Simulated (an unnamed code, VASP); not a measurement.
Rb2Pt: VASP beside the unnamed code

```xyz
3
Lattice="4.7368 0.0000 0.0000 -2.3684 4.1022 0.0000 0.0000 0.0000 9.9039" Properties=species:S:1:pos:R:3 pbc="T T T"
Rb    2.3684    1.3674    7.0492
Rb    0.0000    2.7348    2.8546
Pt    0.0000    0.0000    0.0000
```

Alike in both runs: task relaxation of cell and atoms; functional PBE; k mesh 6 × 6 × 2; occupations gaussian, width 0.1 eV; no spin polarisation.

|  | VASP | unnamed code |
| --- | --- | --- |
| version | VASP 6.6.1 | unnamed code |
| potentials or method | VASP PAW PBE potentials, release 64 (Rb_sv, Pt_sv_GW) | scalar-relativistic, plane waves, PAW |
| plane-wave cutoff (eV) | 570 | 420 |
| valence electrons in the cell | 36 | 36 |

```tsv
	VASP	unnamed code	unnamed code less VASP
gap on the k mesh at the Fermi level, each at its own relaxed structure (eV)	0.51	0.58	+0.066
relaxed volume (Å³/atom)	48.98	64.52	+15.544
relaxed length of the cell vector where the two differ most in proportion (Å)	6.419	8.260	+1.8410
```

One of these differences is far larger than is usual between the two programs; its cause wasn't traced.

Neither program's run includes spin-orbit coupling. Noted on VASP's run: the volume moved by over 15 %.

How long it took:

|  | VASP | unnamed code |
| --- | --- | --- |
| wall time | not given | 38 s |
| run on | 1 core | 1 thread |
| processor | Intel Xeon Platinum 8375C (Ice Lake) | Arm Neoverse V1 |
| launch command | `mpirun -np 1 vasp_std > vasp.out` | `dft run input.yaml --threads 1 --pin off --max-ram 2048MiB --backend cpu --events-out ev --progress --plain --runs-dir out` |

Each run was timed once on a host shared with other jobs, which can slow it. The unnamed code's time covers its whole relaxation, of 9 steps. The unnamed code was a development build.
